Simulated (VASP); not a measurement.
# TaS2 in VASP: single point with PBE+D3(BJ)

Aim: the single point of TaS2 with PBE+D3(BJ).

Everything below comes from runs of VASP 6.6.1. Logs are shortened: lines on timing, memory, paths and dates and some standing lists are left out, and cuts for length are marked.

## (1) The cell of the first run

The cell holds a slab with vacuum, 3 atoms: a = 3.343 Å, b = 3.343 Å, c = 21.320 Å, α = 90.00°, β = 90.00°, γ = 120.00°.

## (2) Single point, PBE+D3(BJ)

Contents of INCAR:

```
ALGO     = Normal         # electronic algorithm
DIPOL    = 0.5 0.5 0.426
EDIFF    = 1E-6           # SCF threshold, eV
ENCUT    = 400            # plane-wave cutoff, eV
GGA      = PE             # functional
GGA_COMPAT= F            
IDIPOL   = 3            
ISIF     = 2              # what is computed and relaxed
ISMEAR   = 0              # smearing method
IVDW     = 12             # dispersion correction
LASPH    = T              # aspherical terms in the spheres
LCHARG   = F              # write CHGCAR
LDIPOL   = T            
LREAL    = F              # projectors in reciprocal space
LWAVE    = F              # write WAVECAR
NBANDS   = 18             # bands
NELM     = 120            # most SCF steps
NELMDL   = -8           
PREC     = Accurate       # precision mode
SIGMA    = 0.04           # smearing width, eV
```

Contents of KPOINTS:

```
k-points
0
Gamma
  12 12 1
```

Contents of POSCAR:

```
TaS2
1.0
    3.3434424726      0.0000000000      0.0000000000
   -1.6717212363      2.8955061174      0.0000000000
    0.0000000000      0.0000000000     21.3200000000
S Ta
2 1
Direct
    0.6666666667      0.3333333333      0.3530357280
    0.6666666667      0.3333333333      0.4990681038
    0.3333333333      0.6666666667      0.4260782717
```

Potentials or basis: VASP PAW PBE potentials, release 64 (S, Ta_pv).

Started as:

```bash
$ cat potpaw_PBE.64/S/POTCAR potpaw_PBE.64/Ta_pv/POTCAR > POTCAR
$ mpirun -np 1 vasp_std > vasp.out
```

OUTCAR:

```text
EDIFF = 1E-6
   ENCUT = 400
   GGA = PE
   ISIF = 2
   ISMEAR = 0
   IVDW = 12
   LASPH = T
   LREAL = F
   NELM = 120
   NELMDL = -8
   PREC = Accurate
 IVDW          = 12

 ion  position               nearest neighbor table
   1  0.667  0.333  0.353-   3 2.48   3 2.48   3 2.48
   2  0.667  0.333  0.499-   3 2.48   3 2.48   3 2.48
   3  0.333  0.667  0.426-   2 2.48   2 2.48   2 2.48   1 2.48   1 2.48   1 2.48

  LATTYP: Found a hexagonal cell.
 ALAT       =     3.3434424726
 C/A-ratio  =     6.3766612331

  Lattice vectors:

 A1 = (   3.3434424726,   0.0000000000,   0.0000000000)
 A2 = (  -1.6717212363,   2.8955061174,   0.0000000000)
 A3 = (   0.0000000000,   0.0000000000,  21.3200000000)

Analysis of symmetry for initial positions (statically):
=====================================================================
 Subroutine PRICEL returns:
 Original cell was already a primitive cell.

 Routine SETGRP: Setting up the symmetry group for a
 hexagonal supercell.

 Subroutine GETGRP returns: Found  6 space group operations
 (whereof  6 operations were pure point group operations)
 out of a pool of 24 trial point group operations.

The static configuration has the point symmetry C_3v.

Analysis of symmetry for dynamics (positions and initial velocities):
=====================================================================
 Subroutine PRICEL returns:
 Original cell was already a primitive cell.

 Routine SETGRP: Setting up the symmetry group for a
 hexagonal supercell.

 Subroutine GETGRP returns: Found  6 space group operations
 (whereof  6 operations were pure point group operations)
 out of a pool of 24 trial point group operations.

The dynamic configuration has the point symmetry C_3v.

 Subroutine INISYM returns: Found  6 space group operations
 (whereof  6 operations are pure point group operations),
 and found     1 'primitive' translations

----------------------------------------------------------------------------------------

                                     Primitive cell

  volume of cell :     206.3980

  direct lattice vectors                    reciprocal lattice vectors
     3.343442473  0.000000000  0.000000000     0.299092928  0.172681383  0.000000000
    -1.671721236  2.895506117  0.000000000     0.000000000  0.345362765  0.000000000
     0.000000000  0.000000000 21.320000000     0.000000000  0.000000000  0.046904315

  length of vectors
     3.343442473  3.343442473 21.320000000     0.345362765  0.345362765  0.046904315

  position of ions in fractional coordinates (direct lattice)
     0.666666667  0.333333333  0.353035728
     0.666666667  0.333333333  0.499068104
     0.333333333  0.666666667  0.426078272

  ion indices of the primitive-cell ions
   primitive index   ion index
                 1           1
                 2           2
                 3           3

----------------------------------------------------------------------------------------

 KPOINTS: k-points

Automatic generation of k-mesh.
 Grid dimensions read from file:
 generate k-points for:   12   12    1

 Generating k-lattice:

  Cartesian coordinates                     Fractional coordinates (reciprocal lattice)
     0.024924411  0.014390115  0.000000000     0.083333333  0.000000000  0.000000000
     0.000000000  0.028780230  0.000000000     0.000000000  0.083333333  0.000000000
     0.000000000  0.000000000  0.046904315     0.000000000  0.000000000  1.000000000

  Length of vectors
     0.028780230  0.028780230  0.046904315

  Shift w.r.t. Gamma in fractional coordinates (k-lattice)
     0.000000000  0.000000000  0.000000000

 Subroutine IBZKPT returns following result:
 ===========================================

 Found     19 irreducible k-points:

 Following reciprocal coordinates:
            Coordinates               Weight
  0.000000  0.000000  0.000000      1.000000
  0.083333  0.000000  0.000000      6.000000
  0.166667 -0.000000  0.000000      6.000000
  0.250000  0.000000  0.000000      6.000000
  0.333333  0.000000  0.000000      6.000000
  0.416667  0.000000  0.000000      6.000000
[... 11 lines left out ...]
  0.333333  0.250000  0.000000     12.000000
  0.333333  0.333333  0.000000      2.000000
   k-points           NKPTS =     19   k-points in BZ     NKDIM =     19   number of bands    NBANDS=     18
   number of dos      NEDOS =    301   number of ions     NIONS =      3
   total plane-waves  NPLWV =  80640
   dimension x,y,z NGX =    24 NGY =   24 NGZ =  140
   dimension x,y,z NGXF=    48 NGYF=   48 NGZF=  280
   ions per type =               2   1
   NGX,Y,Z   is equivalent  to a cutoff of  11.93, 11.93, 10.92 a.u.
   NGXF,Y,Z  is equivalent  to a cutoff of  23.87, 23.87, 21.83 a.u.
 SYSTEM =  unknown system
   PREC   = accura    normal or accurate (medium, high low for compatibility)
   ISTART =      0    job   : 0-new  1-cont  2-samecut
   ICHARG =      2    charge: 1-file 2-atom 10-const
   ISPIN  =      1    spin polarized calculation?
   LNONCOLLINEAR =      F non collinear calculations
   LSORBIT =      F    spin-orbit coupling
   LASPH  =      T    aspherical Exc in radial PAW
   ENCUT  =  400.0 eV  29.40 Ry    5.42 a.u.   5.45  5.45 34.77*2*pi/ulx,y,z
   NELM   =    120;   NELMIN=  2; NELMDL= -8     # of ELM steps
   EDIFF  = 0.1E-05   stopping-criterion for ELM
   LREAL  =      F    real-space projection
   EDIFFG = 0.1E-04   stopping-criterion for IOM
   NSW    =      0    number of steps for IOM
   IBRION =     -1    ionic relax: 0-MD 1-quasi-New 2-CG
   NFREE  =      0    steps in history (QN), initial steepest desc. (CG)
   ISIF   =      2    stress and relaxation
   ISYM   =      2    0-nonsym 1-usesym 2-fastsym
   POTIM  = 0.5000    time-step for ionic-motion
   TEBEG  =    0.0;   TEEND  =   0.0 temperature during run
   PSTRESS=    0.0 pullay stress
   NELECT =      23.0000    total number of electrons
   NUPDOWN=      -1.0000    fix difference up-down
   EMIN   =  10.00;   EMAX   =-10.00  energy-range for DOS
   EFERMI =   0.00;   METHOD = LEGACY
   ISMEAR =     0;   SIGMA  =   0.04  broadening in eV -4-tet -1-fermi 0-gaus
   EFERMI_NEDOS =   21; number of points for ismear=-14 and -15
   IALGO  =     38    algorithm
   IMIX   =      4    mixing-type and parameters
     AMIX     =   0.40;   BMIX     =  1.00
     AMIX_MAG =   1.60;   BMIX_MAG =  1.00
  volume/ion in A,a.u.               =      68.80       464.28
  Fermi-wavevector in a.u.,A,eV,Ry     =   0.787799  1.488725  8.444153  0.620628
  Thomas-Fermi vector in A             =   1.892612
   LORBIT       =      0    0 simple, 1 ext, 2 COOP (PROOUT), +10 PAW based schemes
   GGA     = PE    functional components
   LHFCALC =     F    Hartree Fock is set to
   AEXX    =    0.0000 exact exchange contribution
   IVDW    =    12    specifies the selected vdW correction
   LEPSILON=     F    determine dielectric tensor
   LRPA    =     F    only Hartree local field effects (RPA)
 non-spin polarized calculation
 Gauss-broadening in eV      SIGMA  =   0.04
  energy-cutoff  :      400.00
  volume of cell :      206.40
 maximum number of plane-waves:      3817
 NGX is ok and might be reduce to    24
   NGX = 11   NGY = 11   NGZ = 69

 dipolmoment           0.000000      0.000000      0.000033 electrons x Angstroem

 number of electron      23.0000000 magnetization

 dipolmoment           0.000000      0.000000     -0.000143 electrons x Angstroem

 Free energy of the ion-electron system (eV)
  ---------------------------------------------------
  ext. energy  EPLUGINS =         0.00000000
  ---------------------------------------------------
  free energy    TOTEN  =       -23.21624541 eV

  energy without entropy =      -23.21426131  energy(sigma->0) =      -23.21525336

 E-fermi :  -2.9188     XC(G=0):  -3.4336

 val. band max:       -2.9733299000   @ k =   0.1667   0.1667   0.0000
 cond. band min:      -2.8925397164   @ k =   0.3333   0.1667   0.0000
 fundamental gap:      0.0807901836
 Fermi energy:        -2.9188207531

 k-point     1 :       0.0000    0.0000    0.0000
  band No.  band energies     occupation
      1     -37.4944      2.00000
      2     -37.3918      2.00000
      3     -37.3918      2.00000
      4     -16.9340      2.00000
      5     -15.3657      2.00000
      6      -8.4803      2.00000
[... 10 lines left out ...]
     17       1.6511      0.00000
     18       2.7181      0.00000

 k-point     2 :       0.0833    0.0000    0.0000
  band No.  band energies     occupation
      1     -37.4908      2.00000
      2     -37.4116      2.00000
      3     -37.3964      2.00000
      4     -16.8379      2.00000
      5     -15.3375      2.00000
      6      -8.3633      2.00000
[... 10 lines left out ...]
     17       2.0926      0.00000
     18       2.8440      0.00000

 k-point     3 :       0.1667   -0.0000    0.0000
  band No.  band energies     occupation
      1     -37.4807      2.00000
      2     -37.4651      2.00000
      3     -37.4087      2.00000
      4     -16.5663      2.00000
      5     -15.2577      2.00000
      6      -8.0454      2.00000
[... 10 lines left out ...]
     17       2.8889      0.00000
     18       3.2060      0.00000

 k-point     4 :       0.2500    0.0000    0.0000
  band No.  band energies     occupation
      1     -37.5373      2.00000
      2     -37.4669      2.00000
      3     -37.4255      2.00000
      4     -16.1697      2.00000
      5     -15.1421      2.00000
      6      -7.7169      2.00000
[... 270 lines left out ...]
      4     -15.2590      2.00000
      5     -14.8643      2.00000
      6      -7.9356      2.00000
[... 10 lines left out ...]
     17       4.1736      0.00000
     18       5.1401      0.00000

 k-point    18 :       0.3333    0.2500    0.0000
  band No.  band energies     occupation
      1     -37.6298      2.00000
      2     -37.5417      2.00000
      3     -37.4342      2.00000
      4     -15.0707      2.00000
      5     -14.8032      2.00000
      6      -7.8876      2.00000
[... 10 lines left out ...]
     17       3.7742      0.00000
     18       4.9439      0.00000

 k-point    19 :       0.3333    0.3333    0.0000
  band No.  band energies     occupation
      1     -37.6089      2.00000
      2     -37.5746      2.00000
      3     -37.4324      2.00000
      4     -15.0024      2.00000
      5     -14.7774      2.00000
      6      -7.8575      2.00000
[... 10 lines left out ...]
     17       4.1330      0.00000
     18       4.2625      0.00000

------------------------ aborting loop because EDIFF is reached ----------------------------------------

 vacuum level on the upper side and lower side of the slab       (xc-potential included)        -0.165        -0.163

 Edisp (eV)   -0.85035

 E8    (eV) :    -0.3874

  FORCE on cell =-STRESS in cart. coord.  units (eV):
  Direction    XX          YY          ZZ          XY          YZ          ZX
  --------------------------------------------------------------------------------------
  -------------------------------------------------------------------------------------
  Total      -0.91864    -0.91864     0.03703    -0.00000     0.00000    -0.00000
  in kB      -7.13099    -7.13099     0.28743    -0.00000     0.00000    -0.00000
  external pressure =       -4.66 kB  Pullay stress =        0.00 kB

 VOLUME and BASIS-vectors are now :
 -----------------------------------------------------------------------------
  energy-cutoff  :      400.00
  volume of cell :      206.40
      direct lattice vectors                 reciprocal lattice vectors
     3.343442473  0.000000000  0.000000000     0.299092928  0.172681383  0.000000000
    -1.671721236  2.895506117  0.000000000     0.000000000  0.345362765  0.000000000
     0.000000000  0.000000000 21.320000000     0.000000000  0.000000000  0.046904315

 POSITION                                       TOTAL-FORCE (eV/Angst)
 -----------------------------------------------------------------------------------
      1.67172      0.96517      7.52672        -0.000000      0.000000     -0.014803
      1.67172      0.96517     10.64013        -0.000000     -0.000000      0.027706
     -0.00000      1.93034      9.08399         0.000000     -0.000000     -0.012902
 -----------------------------------------------------------------------------------
    total drift:                               -0.000000      0.000000      0.000625

  FREE ENERGIE OF THE ION-ELECTRON SYSTEM (eV)
  ---------------------------------------------------
  free  energy   TOTEN  =       -24.0665965268 eV

  energy  without entropy=      -24.0646124262  energy(sigma->0) =      -24.06560448

 vacuum level on the upper side and lower side of the slab         2.883         2.884
```

Wall time 68 s (1 thread of Intel Xeon 8481C, shared host); peak memory 0.28 GiB.

Results:

```yaml
Free_energy: -24.0666 eV
Largest_force: 0.028 eV/Å
Band_gap_on_the_k_mesh: zero (an odd number of electrons rules out a gap without spin polarisation)
Dispersion_energy_per_atom: -0.283 eV
```

Forces on the atoms (eV/Å):
```
S    0.000  0.000 -0.015
S    0.000  0.000  0.028
Ta   0.000  0.000 -0.013
```

Levels at points of the mesh, in eV from the Fermi level:
```csv
k point,band 9,band 10,band 11,band 12,band 13,band 14
"(0.00, 0.00, 0.00)",-1.51,-1.35,-1.35,1.04,3.22,3.22
"(0.50, 0.00, 0.00)",-2.93,-1.54,-1.30,-0.27,3.55,3.91
```

Caveat: spin-orbit coupling is left out, which moves the levels of the heavy elements; an odd number of electrons without spin polarisation forces a metal; a magnetic or distorted state may lie lower.

The gap in the log of VASP goes by the Fermi energy; the results here count the filled bands.